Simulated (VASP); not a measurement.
# CsI (Fm-3m) in VASP: single point with PBE

Aim: the single point of CsI with PBE.

Everything below comes from runs of VASP 6.6.1. Logs are shortened: lines on timing, memory, paths and dates and some standing lists are left out, and cuts for length are marked.

## 1. The cell of the first run

Symmetry: Fm-3m, No. 225, cubic system. The conventional cell has a = 7.845 Å, b = 7.845 Å, c = 7.845 Å, α = 90.00°, β = 90.00°, γ = 90.00°. Cs (site symmetry m-3m) has 6 I at 3.92 Å within 5.1 Å. Within 5.1 Å of I (site symmetry m-3m) lie 6 Cs at 3.92 Å.

## 2. Single point, PBE (volume scaled by 0.96)

Contents of INCAR:

```
  ALGO = Normal
  EDIFF = 1E-6
  ENCUT = 500
  GGA = PE
  GGA_COMPAT = F
  ISIF = 2
  ISMEAR = 0
  LASPH = T
  LCHARG = F
  LREAL = F
  LWAVE = F
  NBANDS = 15
  NELM = 120
  PREC = Accurate
  SIGMA = 0.01
```

Contents of KPOINTS:

```
k-points
0
Gamma
  6 6 6
```

Contents of POSCAR:

```
CsI
1.0
    0.0000000000      3.9224803843      3.9224803843
    3.9224803843      0.0000000000      3.9224803843
    3.9224803843      3.9224803843      0.0000000000
Cs I
1 1
Direct
    0.0000000000      0.0000000000      0.0000000000
    0.5000000000      0.5000000000      0.5000000000
```

Potentials or basis: VASP PAW PBE potentials, release 64 (Cs_sv, I).

Launch:

```sh
> cat potpaw_PBE.64/Cs_sv/POTCAR potpaw_PBE.64/I/POTCAR > POTCAR
> mpirun -np 1 vasp_std > vasp.out
```

OUTCAR:

```text
EDIFF = 1E-6
   ENCUT = 500
   GGA = PE
   ISIF = 2
   ISMEAR = 0
   LASPH = T
   LREAL = F
   NELM = 120
   PREC = Accurate

 ion  position               nearest neighbor table
   1  0.000  0.000  0.000-
   2  0.500  0.500  0.500-

  LATTYP: Found a face centered cubic cell.
 ALAT       =     7.8449607686

  Lattice vectors:

 A1 = (   0.0000000000,   3.9224803843,   3.9224803843)
 A2 = (   3.9224803843,   0.0000000000,   3.9224803843)
 A3 = (   3.9224803843,   3.9224803843,   0.0000000000)

Analysis of symmetry for initial positions (statically):
=====================================================================
 Subroutine PRICEL returns:
 Original cell was already a primitive cell.

 Routine SETGRP: Setting up the symmetry group for a
 face centered cubic supercell.

 Subroutine GETGRP returns: Found 48 space group operations
 (whereof 48 operations were pure point group operations)
 out of a pool of 48 trial point group operations.

The static configuration has the point symmetry O_h .

Analysis of symmetry for dynamics (positions and initial velocities):
=====================================================================
 Subroutine PRICEL returns:
 Original cell was already a primitive cell.

 Routine SETGRP: Setting up the symmetry group for a
 face centered cubic supercell.

 Subroutine GETGRP returns: Found 48 space group operations
 (whereof 48 operations were pure point group operations)
 out of a pool of 48 trial point group operations.

The dynamic configuration has the point symmetry O_h .

 Subroutine INISYM returns: Found 48 space group operations
 (whereof 48 operations are pure point group operations),
 and found     1 'primitive' translations

----------------------------------------------------------------------------------------

                                     Primitive cell

  volume of cell :     120.7014

  direct lattice vectors                    reciprocal lattice vectors
     0.000000000  3.922480384  3.922480384    -0.127470363  0.127470363  0.127470363
     3.922480384  0.000000000  3.922480384     0.127470363 -0.127470363  0.127470363
     3.922480384  3.922480384  0.000000000     0.127470363  0.127470363 -0.127470363

  length of vectors
     5.547224958  5.547224958  5.547224958     0.220785146  0.220785146  0.220785146

  position of ions in fractional coordinates (direct lattice)
     0.000000000  0.000000000  0.000000000
     0.500000000  0.500000000  0.500000000

  ion indices of the primitive-cell ions
   primitive index   ion index
                 1           1
                 2           2

----------------------------------------------------------------------------------------

 KPOINTS: k-points

Automatic generation of k-mesh.
 Grid dimensions read from file:
 generate k-points for:    6    6    6

 Generating k-lattice:

  Cartesian coordinates                     Fractional coordinates (reciprocal lattice)
    -0.021245061  0.021245061  0.021245061     0.166666667  0.000000000  0.000000000
     0.021245061 -0.021245061  0.021245061     0.000000000  0.166666667  0.000000000
     0.021245061  0.021245061 -0.021245061     0.000000000  0.000000000  0.166666667

  Length of vectors
     0.036797524  0.036797524  0.036797524

  Shift w.r.t. Gamma in fractional coordinates (k-lattice)
     0.000000000  0.000000000  0.000000000

 Subroutine IBZKPT returns following result:
 ===========================================

 Found     16 irreducible k-points:

 Following reciprocal coordinates:
            Coordinates               Weight
  0.000000  0.000000  0.000000      1.000000
  0.166667  0.000000  0.000000      8.000000
  0.333333  0.000000  0.000000      8.000000
  0.500000  0.000000  0.000000      4.000000
  0.166667  0.166667  0.000000      6.000000
  0.333333  0.166667  0.000000     24.000000
[... 8 lines left out ...]
 -0.333333  0.333333  0.166667     24.000000
 -0.333333  0.500000  0.166667     12.000000
   k-points           NKPTS =     16   k-points in BZ     NKDIM =     16   number of bands    NBANDS=     15
   number of dos      NEDOS =    301   number of ions     NIONS =      2
   total plane-waves  NPLWV =  64000
   dimension x,y,z NGX =    40 NGY =   40 NGZ =   40
   dimension x,y,z NGXF=    80 NGYF=   80 NGZF=   80
   ions per type =               1   1
   NGX,Y,Z   is equivalent  to a cutoff of  11.99, 11.99, 11.99 a.u.
   NGXF,Y,Z  is equivalent  to a cutoff of  23.98, 23.98, 23.98 a.u.
 SYSTEM =  unknown system
   PREC   = accura    normal or accurate (medium, high low for compatibility)
   ISTART =      0    job   : 0-new  1-cont  2-samecut
   ICHARG =      2    charge: 1-file 2-atom 10-const
   ISPIN  =      1    spin polarized calculation?
   LNONCOLLINEAR =      F non collinear calculations
   LSORBIT =      F    spin-orbit coupling
   LASPH  =      T    aspherical Exc in radial PAW
   ENCUT  =  500.0 eV  36.75 Ry    6.06 a.u.  10.11 10.11 10.11*2*pi/ulx,y,z
   NELM   =    120;   NELMIN=  2; NELMDL= -5     # of ELM steps
   EDIFF  = 0.1E-05   stopping-criterion for ELM
   LREAL  =      F    real-space projection
   EDIFFG = 0.1E-04   stopping-criterion for IOM
   NSW    =      0    number of steps for IOM
   IBRION =     -1    ionic relax: 0-MD 1-quasi-New 2-CG
   NFREE  =      0    steps in history (QN), initial steepest desc. (CG)
   ISIF   =      2    stress and relaxation
   ISYM   =      2    0-nonsym 1-usesym 2-fastsym
   POTIM  = 0.5000    time-step for ionic-motion
   TEBEG  =    0.0;   TEEND  =   0.0 temperature during run
   PSTRESS=    0.0 pullay stress
   NELECT =      16.0000    total number of electrons
   NUPDOWN=      -1.0000    fix difference up-down
   EMIN   =  10.00;   EMAX   =-10.00  energy-range for DOS
   EFERMI =   0.00;   METHOD = LEGACY
   ISMEAR =     0;   SIGMA  =   0.01  broadening in eV -4-tet -1-fermi 0-gaus
   EFERMI_NEDOS =   21; number of points for ismear=-14 and -15
   IALGO  =     38    algorithm
   IMIX   =      4    mixing-type and parameters
     AMIX     =   0.40;   BMIX     =  1.00
     AMIX_MAG =   1.60;   BMIX_MAG =  1.00
  volume/ion in A,a.u.               =      60.35       407.27
  Fermi-wavevector in a.u.,A,eV,Ry     =   0.834726  1.577404  9.480102  0.696768
  Thomas-Fermi vector in A             =   1.948166
   LORBIT       =      0    0 simple, 1 ext, 2 COOP (PROOUT), +10 PAW based schemes
   GGA     = PE    functional components
   LHFCALC =     F    Hartree Fock is set to
   AEXX    =    0.0000 exact exchange contribution
   IVDW    =     0    specifies the selected vdW correction
   LEPSILON=     F    determine dielectric tensor
   LRPA    =     F    only Hartree local field effects (RPA)
 non-spin polarized calculation
 Gauss-broadening in eV      SIGMA  =   0.01
  energy-cutoff  :      500.00
  volume of cell :      120.70
 maximum number of plane-waves:      3119
   NGX = 21   NGY = 21   NGZ = 21

 number of electron      15.9999999 magnetization

 Free energy of the ion-electron system (eV)
  ---------------------------------------------------
  ext. energy  EPLUGINS =         0.00000000
  ---------------------------------------------------
  free energy    TOTEN  =        -5.50746342 eV

  energy without entropy =       -5.50746342  energy(sigma->0) =       -5.50746342

 E-fermi :  -0.7004     XC(G=0):  -6.6746

 val. band max:       -0.8106058917   @ k =   0.0000   0.0000   0.0000
 cond. band min:       3.0573783027   @ k =   0.0000   0.0000   0.0000
 fundamental gap:      3.8679841944
 Fermi energy:        -0.7004479140

 k-point     1 :       0.0000    0.0000    0.0000
  band No.  band energies     occupation
      1     -20.7986      2.00000
      2     -10.9875      2.00000
      3      -7.5937      2.00000
      4      -7.5937      2.00000
      5      -7.5937      2.00000
      6      -0.8106      2.00000
      7      -0.8106      2.00000
      8      -0.8106      2.00000
      9       3.0574      0.00000
     10       4.8553      0.00000
     11       4.8553      0.00000
     12       4.8553      0.00000
     13       5.3962      0.00000
     14       5.3962      0.00000
     15       7.9982      0.00000

 k-point     2 :       0.1667    0.0000    0.0000
  band No.  band energies     occupation
      1     -20.7969      2.00000
      2     -10.9965      2.00000
      3      -7.5946      2.00000
      4      -7.5946      2.00000
      5      -7.5841      2.00000
      6      -1.0378      2.00000
      7      -0.8958      2.00000
      8      -0.8958      2.00000
      9       3.5732      0.00000
     10       4.8277      0.00000
     11       5.1074      0.00000
     12       5.1074      0.00000
     13       5.7554      0.00000
     14       5.7554      0.00000
     15       8.6995      0.00000

 k-point     3 :       0.3333    0.0000    0.0000
  band No.  band energies     occupation
      1     -20.7935      2.00000
      2     -11.0144      2.00000
      3      -7.5963      2.00000
      4      -7.5963      2.00000
      5      -7.5650      2.00000
      6      -1.4055      2.00000
      7      -1.0536      2.00000
      8      -1.0536      2.00000
      9       4.5750      0.00000
     10       5.1021      0.00000
     11       5.8090      0.00000
     12       5.8090      0.00000
     13       6.6706      0.00000
     14       6.6706      0.00000
     15       8.3434      0.00000
[... 199 lines left out ...]
 k-point    15 :      -0.3333    0.3333    0.1667
  band No.  band energies     occupation
      1     -20.7903      2.00000
      2     -10.9890      2.00000
      3      -7.6734      2.00000
      4      -7.6671      2.00000
      5      -7.5778      2.00000
      6      -1.2987      2.00000
      7      -1.0629      2.00000
      8      -1.0549      2.00000
      9       4.9236      0.00000
     10       5.0336      0.00000
     11       6.0832      0.00000
     12       6.1002      0.00000
     13       7.0532      0.00000
     14       7.7656      0.00000
     15       7.8465      0.00000

 k-point    16 :      -0.3333    0.5000    0.1667
  band No.  band energies     occupation
      1     -20.7898      2.00000
      2     -10.9725      2.00000
      3      -7.7203      2.00000
      4      -7.6758      2.00000
      5      -7.5966      2.00000
      6      -1.1434      2.00000
      7      -1.0732      2.00000
      8      -0.9773      2.00000
      9       4.2517      0.00000
     10       5.5588      0.00000
     11       5.6650      0.00000
     12       6.1747      0.00000
     13       6.9139      0.00000
     14       7.4723      0.00000
     15       8.2616      0.00000

------------------------ aborting loop because EDIFF is reached ----------------------------------------

  FORCE on cell =-STRESS in cart. coord.  units (eV):
  Direction    XX          YY          ZZ          XY          YZ          ZX
  --------------------------------------------------------------------------------------
  -------------------------------------------------------------------------------------
  Total        0.0407715      0.0407715      0.0407715     -0.0000000      0.0000000     -0.0000000
  in kB        0.5411965      0.5411965      0.5411965     -0.0000000      0.0000000     -0.0000000
  external PRESSURE =       0.5411965 kB  Pullay stress =       0.0000000 kB

 VOLUME and BASIS-vectors are now :
 -----------------------------------------------------------------------------
  energy-cutoff  :      500.00
  volume of cell :      120.70
      direct lattice vectors                 reciprocal lattice vectors
     0.000000000  3.922480384  3.922480384    -0.127470363  0.127470363  0.127470363
     3.922480384  0.000000000  3.922480384     0.127470363 -0.127470363  0.127470363
     3.922480384  3.922480384  0.000000000     0.127470363  0.127470363 -0.127470363

 POSITION                                       TOTAL-FORCE (eV/Angst)
 -----------------------------------------------------------------------------------
      0.00000      0.00000      0.00000        -0.000000     -0.000000     -0.000000
      3.92248      3.92248      3.92248         0.000000      0.000000      0.000000
 -----------------------------------------------------------------------------------
    total drift:                                0.000000     -0.000000     -0.000000

  FREE ENERGIE OF THE ION-ELECTRON SYSTEM (eV)
  ---------------------------------------------------
  free  energy   TOTEN  =        -5.5074634234 eV

  energy  without entropy=       -5.5074634234  energy(sigma->0) =       -5.50746342
```

It took 39 s on 1 thread of Intel Xeon 8259CL, shared host; peak memory 0.25 GiB.

Results:

- Free energy: -5.5075 eV
- Pressure: 0.1 GPa
- Band gap on the k mesh: 3.87 eV, direct

Levels at points of the mesh, in eV from the valence-band top:
```tsv
k point	band 6	band 7	band 8	band 9	band 10	band 11
(0.00, 0.00, 0.00)	0.00	0.00	0.00	3.87	5.67	5.67
(0.50, 0.00, 0.00)	-0.75	-0.32	-0.32	5.84	6.30	7.31
(0.50, 0.50, 0.00)	-0.29	-0.10	-0.10	4.50	5.83	6.96
```

Caveat: spin-orbit coupling is left out, which moves the levels of the heavy elements.
